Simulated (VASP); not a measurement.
# In2Te2PtSe2 (an interface model) in VASP: single point with PBEsol

Aim: the single point of In2Te2PtSe2 (an interface model) with PBEsol.

All numbers are computed with VASP 6.6.1; they aren't measurements. Logs are shortened: lines on timing, memory, paths and dates and some standing lists are left out, and cuts for length are marked.

### 1 The cell of the first run

The cell holds layers of an interface, 7 atoms: a = 3.954 Å, b = 3.954 Å, c = 26.340 Å, α = 90.00°, β = 90.00°, γ = 120.00°.

### 2 Single point, PBEsol

INCAR reads:

```
PREC = Accurate
ENCUT = 400
EDIFF = 1E-6
ISMEAR = 0
SIGMA = 0.04
LREAL = False
LASPH = True
NELM = 120
ALGO = Normal
ISIF = 2
LWAVE = False
LCHARG = True
LDIPOL = True
IDIPOL = 3
DIPOL = 0.5 0.5 0.495
GGA = PS
LELF = True
LVHAR = True
LVACPOTAV = True
NBANDS = 39
GGA_COMPAT = False
NELMDL = -8
```

KPOINTS reads:

```
Automatic mesh
0
Gamma
  12 12 1
```

POSCAR reads:

```
In2Te2PtSe2
1.0
    3.9535531859      0.0000000000      0.0000000000
   -1.9767765929      3.4238774942      0.0000000000
    0.0000000000      0.0000000000     26.3400000000
Te Pt Se In
2 1 2 2
Direct
    0.3333333333      0.6666666667      0.2909757813
    0.6666666667      0.3333333333      0.3957208008
    0.0000000000      0.0000000000      0.3435023262
    0.0000000000      0.0000000000      0.5069402701
    0.0000000000      0.0000000000      0.7110332098
    0.6666666667      0.3333333333      0.5567454049
    0.6666666667      0.3333333333      0.6616729435
```

Potentials or basis: VASP PAW PBE potentials, release 64 (Te, Pt, Se, In_d).

The run is started by

```bash
cat potpaw_PBE.64/Te/POTCAR potpaw_PBE.64/Pt/POTCAR potpaw_PBE.64/Se/POTCAR potpaw_PBE.64/In_d/POTCAR > POTCAR
mpirun -np 1 vasp_std > vasp.out
```

OUTCAR:

```text
PREC = Accurate
   ENCUT = 400
   EDIFF = 1E-6
   ISMEAR = 0
   LREAL = False
   LASPH = True
   NELM = 120
   ISIF = 2
   GGA = PS
   NELMDL = -8

 ion  position               nearest neighbor table
   1  0.333  0.667  0.291-   3 2.67   3 2.67   3 2.67   2 3.58   2 3.58   2 3.58
   2  0.667  0.333  0.396-   3 2.66   3 2.66   3 2.66   1 3.58   1 3.58   1 3.58
   3  0.000  0.000  0.344-   2 2.66   2 2.66   2 2.66   1 2.67   1 2.67   1 2.67
   4  0.000  0.000  0.507-   6 2.63   6 2.63   6 2.63
   5  0.000  0.000  0.711-   7 2.63   7 2.63   7 2.63
   6  0.667  0.333  0.557-   4 2.63   4 2.63   4 2.63   7 2.76
   7  0.667  0.333  0.662-   5 2.63   5 2.63   5 2.63   6 2.76

  LATTYP: Found a hexagonal cell.
 ALAT       =     3.9535531859
 C/A-ratio  =     6.6623613649

  Lattice vectors:

 A1 = (   3.9535531859,   0.0000000000,   0.0000000000)
 A2 = (  -1.9767765929,   3.4238774942,   0.0000000000)
 A3 = (   0.0000000000,   0.0000000000,  26.3400000000)

Analysis of symmetry for initial positions (statically):
=====================================================================
 Subroutine PRICEL returns:
 Original cell was already a primitive cell.

 Routine SETGRP: Setting up the symmetry group for a
 hexagonal supercell.

 Subroutine GETGRP returns: Found  6 space group operations
 (whereof  6 operations were pure point group operations)
 out of a pool of 24 trial point group operations.

The static configuration has the point symmetry C_3v.

Analysis of symmetry for dynamics (positions and initial velocities):
=====================================================================
 Subroutine PRICEL returns:
 Original cell was already a primitive cell.

 Routine SETGRP: Setting up the symmetry group for a
 hexagonal supercell.

 Subroutine GETGRP returns: Found  6 space group operations
 (whereof  6 operations were pure point group operations)
 out of a pool of 24 trial point group operations.

The dynamic configuration has the point symmetry C_3v.

 Subroutine INISYM returns: Found  6 space group operations
 (whereof  6 operations are pure point group operations),
 and found     1 'primitive' translations

----------------------------------------------------------------------------------------

                                     Primitive cell

  volume of cell :     356.5509

  direct lattice vectors                    reciprocal lattice vectors
     3.953553186  0.000000000  0.000000000     0.252937030  0.146033262  0.000000000
    -1.976776593  3.423877494  0.000000000     0.000000000  0.292066524  0.000000000
     0.000000000  0.000000000 26.340000000     0.000000000  0.000000000  0.037965072

  length of vectors
     3.953553186  3.953553186 26.340000000     0.292066524  0.292066524  0.037965072

  position of ions in fractional coordinates (direct lattice)
     0.333333333  0.666666667  0.290975781
     0.666666667  0.333333333  0.395720801
     0.000000000  0.000000000  0.343502326
     0.000000000  0.000000000  0.506940270
     0.000000000  0.000000000  0.711033210
     0.666666667  0.333333333  0.556745405
     0.666666667  0.333333333  0.661672944

  ion indices of the primitive-cell ions
   primitive index   ion index
                 1           1
                 2           2
                 3           3
                 4           4
                 5           5
                 6           6
                 7           7

----------------------------------------------------------------------------------------

 KPOINTS: Automatic mesh

Automatic generation of k-mesh.
 Grid dimensions read from file:
 generate k-points for:   12   12    1

 Generating k-lattice:

  Cartesian coordinates                     Fractional coordinates (reciprocal lattice)
     0.021078086  0.012169439  0.000000000     0.083333333  0.000000000  0.000000000
     0.000000000  0.024338877  0.000000000     0.000000000  0.083333333  0.000000000
     0.000000000  0.000000000  0.037965072     0.000000000  0.000000000  1.000000000

  Length of vectors
     0.024338877  0.024338877  0.037965072

  Shift w.r.t. Gamma in fractional coordinates (k-lattice)
     0.000000000  0.000000000  0.000000000

 Subroutine IBZKPT returns following result:
 ===========================================

 Found     19 irreducible k-points:

 Following reciprocal coordinates:
            Coordinates               Weight
  0.000000  0.000000  0.000000      1.000000
  0.083333  0.000000  0.000000      6.000000
  0.166667  0.000000  0.000000      6.000000
  0.250000  0.000000  0.000000      6.000000
  0.333333  0.000000  0.000000      6.000000
  0.416667  0.000000  0.000000      6.000000
[... 11 lines left out ...]
  0.333333  0.250000  0.000000     12.000000
  0.333333  0.333333  0.000000      2.000000
   k-points           NKPTS =     19   k-points in BZ     NKDIM =     19   number of bands    NBANDS=     39
   number of dos      NEDOS =    301   number of ions     NIONS =      7
   total plane-waves  NPLWV = 141120
   dimension x,y,z NGX =    28 NGY =   28 NGZ =  180
   dimension x,y,z NGXF=    56 NGYF=   56 NGZF=  360
   ions per type =               2   1   2   2
   NGX,Y,Z   is equivalent  to a cutoff of  11.77, 11.77, 11.36 a.u.
   NGXF,Y,Z  is equivalent  to a cutoff of  23.55, 23.55, 22.72 a.u.
 SYSTEM =  unknown system
   PREC   = accura    normal or accurate (medium, high low for compatibility)
   ISTART =      0    job   : 0-new  1-cont  2-samecut
   ICHARG =      2    charge: 1-file 2-atom 10-const
   ISPIN  =      1    spin polarized calculation?
   LNONCOLLINEAR =      F non collinear calculations
   LSORBIT =      F    spin-orbit coupling
   LASPH  =      T    aspherical Exc in radial PAW
   ENCUT  =  400.0 eV  29.40 Ry    5.42 a.u.   6.45  6.45 42.95*2*pi/ulx,y,z
   NELM   =    120;   NELMIN=  2; NELMDL= -8     # of ELM steps
   EDIFF  = 0.1E-05   stopping-criterion for ELM
   LREAL  =      F    real-space projection
   EDIFFG = 0.1E-04   stopping-criterion for IOM
   NSW    =      0    number of steps for IOM
   IBRION =     -1    ionic relax: 0-MD 1-quasi-New 2-CG
   NFREE  =      0    steps in history (QN), initial steepest desc. (CG)
   ISIF   =      2    stress and relaxation
   ISYM   =      2    0-nonsym 1-usesym 2-fastsym
   POTIM  = 0.5000    time-step for ionic-motion
   TEBEG  =    0.0;   TEEND  =   0.0 temperature during run
   PSTRESS=    0.0 pullay stress
   NELECT =      60.0000    total number of electrons
   NUPDOWN=      -1.0000    fix difference up-down
   EMIN   =  10.00;   EMAX   =-10.00  energy-range for DOS
   EFERMI =   0.00;   METHOD = LEGACY
   ISMEAR =     0;   SIGMA  =   0.04  broadening in eV -4-tet -1-fermi 0-gaus
   EFERMI_NEDOS =   21; number of points for ismear=-14 and -15
   IALGO  =     38    algorithm
   IMIX   =      4    mixing-type and parameters
     AMIX     =   0.40;   BMIX     =  1.00
     AMIX_MAG =   1.60;   BMIX_MAG =  1.00
  volume/ion in A,a.u.               =      50.94       343.73
  Fermi-wavevector in a.u.,A,eV,Ry     =   0.903826  1.707983 11.114613  0.816901
  Thomas-Fermi vector in A             =   2.027198
   LORBIT       =      0    0 simple, 1 ext, 2 COOP (PROOUT), +10 PAW based schemes
   GGA     = PS    functional components
   LHFCALC =     F    Hartree Fock is set to
   AEXX    =    0.0000 exact exchange contribution
   IVDW    =     0    specifies the selected vdW correction
   LEPSILON=     F    determine dielectric tensor
   LRPA    =     F    only Hartree local field effects (RPA)
 non-spin polarized calculation
 Gauss-broadening in eV      SIGMA  =   0.04
  energy-cutoff  :      400.00
  volume of cell :      356.55
 maximum number of plane-waves:      6527
 NGX is ok and might be reduce to    28
   NGX = 13   NGY = 13   NGZ = 85

 dipolmoment           0.000000      0.000000     -0.003035 electrons x Angstroem

 number of electron      60.0000014 magnetization

 dipolmoment           0.000000      0.000000      0.008677 electrons x Angstroem

 Free energy of the ion-electron system (eV)
  ---------------------------------------------------
  ext. energy  EPLUGINS =         0.00000000
  ---------------------------------------------------
  free energy    TOTEN  =       -30.57446220 eV

  energy without entropy =      -30.57446220  energy(sigma->0) =      -30.57446220

 E-fermi :   1.0157     XC(G=0):  -5.5786

 val. band max:        0.8499150316   @ k =   0.0000   0.0000   0.0000
 cond. band min:       1.5146538188   @ k =   0.2500   0.2500   0.0000
 fundamental gap:      0.6647387873
 Fermi energy:         1.0157031575

 k-point     1 :       0.0000    0.0000    0.0000
  band No.  band energies     occupation
      1     -14.2836      2.00000
      2     -14.0837      2.00000
      3     -14.0837      2.00000
      4     -13.9974      2.00000
      5     -13.9974      2.00000
      6     -13.9690      2.00000
[... 31 lines left out ...]
     38       5.2303      0.00000
     39       5.4355      0.00000

 k-point     2 :       0.0833    0.0000    0.0000
  band No.  band energies     occupation
      1     -14.2836      2.00000
      2     -14.1175      2.00000
      3     -14.0822      2.00000
      4     -14.0280      2.00000
      5     -13.9930      2.00000
      6     -13.9800      2.00000
[... 31 lines left out ...]
     38       5.4066      0.00000
     39       5.6160      0.00000

 k-point     3 :       0.1667    0.0000    0.0000
  band No.  band energies     occupation
      1     -14.2912      2.00000
      2     -14.1845      2.00000
      3     -14.1098      2.00000
      4     -14.0794      2.00000
      5     -13.9891      2.00000
      6     -13.9801      2.00000
[... 31 lines left out ...]
     38       5.4002      0.00000
     39       5.4671      0.00000

 k-point     4 :       0.2500    0.0000    0.0000
  band No.  band energies     occupation
      1     -14.3317      2.00000
      2     -14.2224      2.00000
      3     -14.1949      2.00000
      4     -14.0781      2.00000
      5     -13.9980      2.00000
      6     -13.9608      2.00000
[... 31 lines left out ...]
     38       5.1526      0.00000
     39       5.8577      0.00000
[... 544 lines left out ...]
     38       5.7106      0.00000
     39       6.1398      0.00000

 k-point    18 :       0.3333    0.2500    0.0000
  band No.  band energies     occupation
      1     -14.4416      2.00000
      2     -14.3298      2.00000
      3     -14.2169      2.00000
      4     -14.1040      2.00000
      5     -13.9875      2.00000
      6     -13.9422      2.00000
[... 31 lines left out ...]
     38       5.8816      0.00000
     39       6.5417      0.00000

 k-point    19 :       0.3333    0.3333    0.0000
  band No.  band energies     occupation
      1     -14.4445      2.00000
      2     -14.3342      2.00000
      3     -14.2161      2.00000
      4     -14.1081      2.00000
      5     -13.9802      2.00000
      6     -13.9477      2.00000
[... 31 lines left out ...]
     38       6.3053      0.00000
     39       7.2354      0.00000

------------------------ aborting loop because EDIFF is reached ----------------------------------------

  FORCE on cell =-STRESS in cart. coord.  units (eV):
  Direction    XX          YY          ZZ          XY          YZ          ZX
  --------------------------------------------------------------------------------------
  -------------------------------------------------------------------------------------
  Total        1.5418340      1.5418340      1.0383771      0.0000000      0.0000000     -0.0000000
  in kB        6.9282991      6.9282991      4.6659933      0.0000000      0.0000000     -0.0000000
  external PRESSURE =       6.1741971 kB  Pullay stress =       0.0000000 kB

 VOLUME and BASIS-vectors are now :
 -----------------------------------------------------------------------------
  energy-cutoff  :      400.00
  volume of cell :      356.55
      direct lattice vectors                 reciprocal lattice vectors
     3.953553186  0.000000000  0.000000000     0.252937030  0.146033262  0.000000000
    -1.976776593  3.423877494  0.000000000     0.000000000  0.292066524  0.000000000
     0.000000000  0.000000000 26.340000000     0.000000000  0.000000000  0.037965072

 POSITION                                       TOTAL-FORCE (eV/Angst)
 -----------------------------------------------------------------------------------
     -0.00000      2.28258      7.66430         0.000000      0.000000     -0.065836
      1.97678      1.14129     10.42329        -0.000000     -0.000000     -0.019799
      0.00000      0.00000      9.04785        -0.000000     -0.000000     -0.044997
      0.00000      0.00000     13.35281        -0.000000      0.000000     -0.001447
      0.00000      0.00000     18.72861         0.000000     -0.000000      0.066098
      1.97678      1.14129     14.66467         0.000000     -0.000000      0.049813
      1.97678      1.14129     17.42847         0.000000     -0.000000      0.016168
 -----------------------------------------------------------------------------------
    total drift:                               -0.000001     -0.000001      0.001438

  FREE ENERGIE OF THE ION-ELECTRON SYSTEM (eV)
  ---------------------------------------------------
  free  energy   TOTEN  =       -30.5744621988 eV

  energy  without entropy=      -30.5744621988  energy(sigma->0) =      -30.57446220

 vacuum level on the upper side and lower side of the slab         5.731         5.614
```

Wall time 12 min (1 thread of Intel Xeon 8259CL, shared host); peak memory 0.49 GiB.

Results:

```
Free energy            : -30.5745 eV
Largest force          : 0.066 eV/Å
Band gap on the k mesh : 0.66 eV (least direct gap 0.97 eV)
```

Forces in eV/Å, atoms in the order of the input:
```
Te   0.000  0.000 -0.066
Te   0.000  0.000 -0.020
Pt   0.000  0.000 -0.045
Se   0.000  0.000 -0.001
Se   0.000  0.000  0.066
In   0.000  0.000  0.050
In   0.000  0.000  0.016
```

Caveat: the PAW data sets were made with another functional, which shifts forces and pressure a little; spin-orbit coupling is left out, which moves the levels of the heavy elements.
